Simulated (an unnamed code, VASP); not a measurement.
# One calculation of CdF2, two programs

```
Cd F
1.0
     3.50418    0.00000    0.00000
    -1.75209    3.03471    0.00000
     0.00000    0.00000   28.25484
Cd F
1 2
Cartesian
  0.0000 0.0000 9.0000
  0.0000 2.0231 9.9786
  1.7521 1.0116 8.0214
```

Alike in both runs: task single point; functional r2SCAN; k mesh 12 × 12 × 1; no spin polarisation.

|  | VASP | unnamed code |
| --- | --- | --- |
| version | VASP 6.6.1 | unnamed code |
| potentials or method | VASP PAW PBE potentials, release 64 (Cd, F) | plane waves, PAW |
| plane-wave cutoff (eV) | 520 | 500 |
| occupations | gaussian, width 0.01 eV | fixed |
| valence electrons in the cell | 26 | 34 |

```tsv
	VASP	unnamed code	unnamed code less VASP
gap on the k mesh at the Fermi level (eV)	4.59	4.64	+0.050
rms of the force components (eV/Å)	0.044	0.000	-0.0437
```

VASP's potentials were made for PBE, not for r2SCAN. Atom by atom the forces differ by 0.044 eV/Å (rms over components). VASP's potentials hold 26 valence electrons a cell and the unnamed code's 34, so a difference there can come from the potentials and not from the codes.

Run times:

|  | VASP | unnamed code |
| --- | --- | --- |
| wall time | not given | 9.3 s |
| run on | 1 core | 2 threads |
| processor | Intel Xeon 6975P-C (Granite Rapids) | AMD EPYC 7R13 (Zen 3) |
| launch command | `mpirun -np 1 vasp_std > vasp.out` | `dft run input.yaml --threads 2 --pin off --max-ram 29491MiB --backend cpu --events-out ev --progress --plain --runs-dir out` |

Each time is that of a single run on a host shared with other jobs, which can slow it. A run may also have computed things that aren't shown. The unnamed code was a development build. These times show the scale of the cost.
